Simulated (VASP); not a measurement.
# B (Fm-3m) in VASP: notebook

B is run at these levels: LDA, PBEsol, r2SCAN; tasks: electric field gradients.

Everything below comes from runs of VASP 6.6.1. Logs are shortened: lines on timing, memory, paths and dates and some standing lists are left out, and cuts for length are marked.

### Step 1. The cell of the first run

The structure is cubic, space group Fm-3m (No. 225). Conventional cell: a = 2.826 Å, b = 2.826 Å, c = 2.826 Å, α = 90.00°, β = 90.00°, γ = 90.00°. Within 2.6 Å of B (site symmetry m-3m) lie 12 B at 2.00 Å.

### Step 2. Electric field gradients, LDA (functional lda, volume scaled by 0.96)

Input file INCAR:

```
  ALGO = Normal
  EDIFF = 1E-8
  ENCUT = 420
  GGA_COMPAT = F
  ISIF = 2
  ISMEAR = -1
  LASPH = T
  LCHARG = F
  LEFG = T
  LREAL = F
  LWAVE = F
  NBANDS = 8
  NELM = 120
  PREC = Accurate
  SIGMA = 0.08
```

Input file KPOINTS:

```
k-points
0
Gamma
  16 16 16
```

Input file POSCAR:

```
B
1.0
    0.0000000000      1.4130573554      1.4130573554
    1.4130573554      0.0000000000      1.4130573554
    1.4130573554      1.4130573554      0.0000000000
B
1
Direct
    0.0000000000      0.0000000000      0.0000000000
```

Potentials or basis: VASP PAW LDA potentials, release 64 (B).

On the command line:

```bash
> cat potpaw_LDA.64/B/POTCAR > POTCAR
> mpirun -np 1 vasp_std > vasp.out
```

OUTCAR:

```text
EDIFF = 1E-8
   ENCUT = 420
   ISIF = 2
   ISMEAR = -1
   LASPH = T
   LREAL = F
   NELM = 120
   PREC = Accurate

 ion  position               nearest neighbor table
   1  0.000  0.000  0.000-

  LATTYP: Found a face centered cubic cell.
 ALAT       =     2.8261147108

  Lattice vectors:

 A1 = (   0.0000000000,   1.4130573554,   1.4130573554)
 A2 = (   1.4130573554,   0.0000000000,   1.4130573554)
 A3 = (   1.4130573554,   1.4130573554,   0.0000000000)

Analysis of symmetry for initial positions (statically):
=====================================================================
 Subroutine PRICEL returns:
 Original cell was already a primitive cell.

 Routine SETGRP: Setting up the symmetry group for a
 face centered cubic supercell.

 Subroutine GETGRP returns: Found 48 space group operations
 (whereof 48 operations were pure point group operations)
 out of a pool of 48 trial point group operations.

The static configuration has the point symmetry O_h .

Analysis of symmetry for dynamics (positions and initial velocities):
=====================================================================
 Subroutine PRICEL returns:
 Original cell was already a primitive cell.

 Routine SETGRP: Setting up the symmetry group for a
 face centered cubic supercell.

 Subroutine GETGRP returns: Found 48 space group operations
 (whereof 48 operations were pure point group operations)
 out of a pool of 48 trial point group operations.

The dynamic configuration has the point symmetry O_h .

 Subroutine INISYM returns: Found 48 space group operations
 (whereof 48 operations are pure point group operations),
 and found     1 'primitive' translations

----------------------------------------------------------------------------------------

                                     Primitive cell

  volume of cell :       5.6430

  direct lattice vectors                    reciprocal lattice vectors
     0.000000000  1.413057355  1.413057355    -0.353842679  0.353842679  0.353842679
     1.413057355  0.000000000  1.413057355     0.353842679 -0.353842679  0.353842679
     1.413057355  1.413057355  0.000000000     0.353842679  0.353842679 -0.353842679

  length of vectors
[... 118 lines left out ...]
 number of electron       3.0000000 magnetization

 Free energy of the ion-electron system (eV)
  ---------------------------------------------------
  ext. energy  EPLUGINS =         0.00000000
  ---------------------------------------------------
  free energy    TOTEN  =        -6.11771384 eV

  energy without entropy =       -6.11326587  energy(sigma->0) =       -6.11548985

 E-fermi :  11.3359     XC(G=0): -13.2092

 val. band max:       11.3220862007   @ k =  -0.3750   0.5000   0.1250
 cond. band min:      11.3738793170   @ k =  -0.3125   0.5000   0.1875
 fundamental gap:      0.0517931162
 Fermi energy:        11.3359078695

 k-point     1 :       0.0000    0.0000    0.0000
  band No.  band energies     occupation
      1      -8.2402      2.00000
      2      27.5933      0.00000
      3      27.5933      0.00000
      4      27.5933      0.00000
      5      44.6894      0.00000
      6      44.6894      0.00000
      7      44.6894      0.00000
      8      48.5512      0.00000
[... 243 lines left out ...]
 k-point    24 :      -0.0625    0.0625    0.0000
  band No.  band energies     occupation
      1      -7.7801      2.00000
      2      26.0437      0.00000
      3      26.0725      0.00000
      4      27.6047      0.00000
      5      41.6209      0.00000
      6      45.2733      0.00000
      7      46.4019      0.00000
      8      52.8795      0.00000

 [... further k-points ...]

------------------------ aborting loop because EDIFF is reached ----------------------------------------

  FORCE on cell =-STRESS in cart. coord.  units (eV):
  Direction    XX          YY          ZZ          XY          YZ          ZX
  --------------------------------------------------------------------------------------
  -------------------------------------------------------------------------------------
  Total        0.1066741      0.1066741      0.1066741     -0.0000000      0.0000000      0.0000000
  in kB       30.2872741     30.2872741     30.2872741     -0.0000000      0.0000000      0.0000000
  external PRESSURE =      30.2872741 kB  Pullay stress =       0.0000000 kB

 VOLUME and BASIS-vectors are now :
 -----------------------------------------------------------------------------
  energy-cutoff  :      420.00
  volume of cell :        5.64
      direct lattice vectors                 reciprocal lattice vectors
     0.000000000  1.413057355  1.413057355    -0.353842679  0.353842679  0.353842679
     1.413057355  0.000000000  1.413057355     0.353842679 -0.353842679  0.353842679
     1.413057355  1.413057355  0.000000000     0.353842679  0.353842679 -0.353842679

 POSITION                                       TOTAL-FORCE (eV/Angst)
 -----------------------------------------------------------------------------------
      0.00000      0.00000      0.00000        -0.000000     -0.000000     -0.000000
 -----------------------------------------------------------------------------------
    total drift:                                0.000000     -0.000000     -0.000000

  FREE ENERGIE OF THE ION-ELECTRON SYSTEM (eV)
  ---------------------------------------------------
  free  energy   TOTEN  =        -6.1177138376 eV

  energy  without entropy=       -6.1132658657  energy(sigma->0) =       -6.11548985

 Electric field gradients (V/A^2)
---------------------------------------------------------------------
 ion       V_xx      V_yy      V_zz      V_xy      V_xz      V_yz
---------------------------------------------------------------------
   1      -0.000     0.000    -0.000     0.000     0.000     0.000
---------------------------------------------------------------------

 Electric field gradients after diagonalization (V/A^2)
 (convention: |V_zz| > |V_xx| > |V_yy|)
----------------------------------------------------------------------
 ion       V_xx      V_yy      V_zz     asymmetry (V_yy - V_xx)/ V_zz
----------------------------------------------------------------------
   1      -0.000    -0.000     0.000       0.000
----------------------------------------------------------------------

           NMR quadrupolar parameters

 Cq : quadrupolar parameter    Cq=e*Q*V_zz/h
 eta: asymmetry parameters     (V_yy - V_xx)/ V_zz
 Q  : nuclear electric quadrupole moment in mb (millibarn)
----------------------------------------------------------------------
 ion       Cq(MHz)       eta       Q (mb)
----------------------------------------------------------------------
   1       0.000       0.000       1.000
----------------------------------------------------------------------
```

stdout:

```text
POSCAR found type information on POSCAR B
 POSCAR found :  1 types and       1 ions
 scaLAPACK will be used
 LDA part: xc-table for (Slater(with rela. corr.)+CA(PZ))
 , standard interpolation
 POSCAR, INCAR and KPOINTS ok, starting setup
 FFT: planning ... GRIDC
 FFT: planning ... GRID_SOFT
 FFT: planning ... GRID
 WAVECAR not read
 entering main loop
ion   1
```

Run time: 5.5 s. Hardware: 1 thread of Intel Xeon 8259CL, shared host; peak memory 0.1 GiB.

Results:

```yaml
Free_energy: -6.1177 eV
Pressure: 3.0 GPa
```

Caveat: the cell differs from its parent crystal (functional lda, volume scaled by 0.96); without QUAD_EFG the Cq values of the log hold for a quadrupole moment of 1 mb, not for the nuclei.

### Step 3. Electric field gradients, LDA

This run uses another cell than the first one, of 5.88 Å³/atom, 1.042 times its volume.

Input file INCAR:

```
SYSTEM = B
ALGO = Normal
EDIFF = 1E-8
ENCUT = 420
GGA_COMPAT = .FALSE.
ISIF = 2
ISMEAR = -1
LASPH = .TRUE.
LCHARG = .FALSE.
LEFG = .TRUE.
LREAL = .FALSE.
LWAVE = .FALSE.
NBANDS = 8
NELM = 120
PREC = Accurate
SIGMA = 0.08
```

Input file KPOINTS:

```
k-points
0
G
  16 16 16
  0 0 0
```

Input file POSCAR:

```
B
1.0
    0.0000000000      1.4324167111      1.4324167111
    1.4324167111      0.0000000000      1.4324167111
    1.4324167111      1.4324167111      0.0000000000
B
1
Direct
    0.0000000000      0.0000000000      0.0000000000
```

Potentials or basis: VASP PAW LDA potentials, release 64 (B).

On the command line:

```bash
> cat potpaw_LDA.64/B/POTCAR > POTCAR
> mpirun -np 1 vasp_std > vasp.out
```

OUTCAR:

```text
SYSTEM = B
   EDIFF = 1E-8
   ENCUT = 420
   ISIF = 2
   ISMEAR = -1
   LASPH = .TRUE.
   LREAL = .FALSE.
   NELM = 120
   PREC = Accurate

 ion  position               nearest neighbor table
   1  0.000  0.000  0.000-

  LATTYP: Found a face centered cubic cell.
 ALAT       =     2.8648334222

  Lattice vectors:

 A1 = (   0.0000000000,   1.4324167111,   1.4324167111)
 A2 = (   1.4324167111,   0.0000000000,   1.4324167111)
 A3 = (   1.4324167111,   1.4324167111,   0.0000000000)

[... 468 lines left out ...]
    total drift:                                0.000000     -0.000000     -0.000000

  FREE ENERGIE OF THE ION-ELECTRON SYSTEM (eV)
  ---------------------------------------------------
  free  energy   TOTEN  =        -6.1135971632 eV

  energy  without entropy=       -6.1089864837  energy(sigma->0) =       -6.11129182

 Electric field gradients (V/A^2)
---------------------------------------------------------------------
 ion       V_xx      V_yy      V_zz      V_xy      V_xz      V_yz
---------------------------------------------------------------------
   1      -0.000     0.000    -0.000    -0.000    -0.000    -0.000
---------------------------------------------------------------------

 Electric field gradients after diagonalization (V/A^2)
 (convention: |V_zz| > |V_xx| > |V_yy|)
----------------------------------------------------------------------
 ion       V_xx      V_yy      V_zz     asymmetry (V_yy - V_xx)/ V_zz
----------------------------------------------------------------------
   1       0.000     0.000    -0.000       0.000
----------------------------------------------------------------------

           NMR quadrupolar parameters

 Cq : quadrupolar parameter    Cq=e*Q*V_zz/h
 eta: asymmetry parameters     (V_yy - V_xx)/ V_zz
 Q  : nuclear electric quadrupole moment in mb (millibarn)
----------------------------------------------------------------------
 ion       Cq(MHz)       eta       Q (mb)
----------------------------------------------------------------------
   1      -0.000       0.000       1.000
----------------------------------------------------------------------
```

stdout:

```text
POSCAR found type information on POSCAR B
 POSCAR found :  1 types and       1 ions
 scaLAPACK will be used
 LDA part: xc-table for (Slater(with rela. corr.)+CA(PZ))
 , standard interpolation
 POSCAR, INCAR and KPOINTS ok, starting setup
 FFT: planning ... GRIDC
 FFT: planning ... GRID_SOFT
 FFT: planning ... GRID
 WAVECAR not read
 entering main loop
ion   1
```

Wall time 4.8 s (1 thread of Intel Xeon 8259CL, shared host); peak memory 0.1 GiB.

Results:

```yaml
Free_energy: -6.1136 eV
Pressure: -8.4 GPa
```

Caveat: without QUAD_EFG the Cq values of the log hold for a quadrupole moment of 1 mb, not for the nuclei.

[end of part 1 of 2]
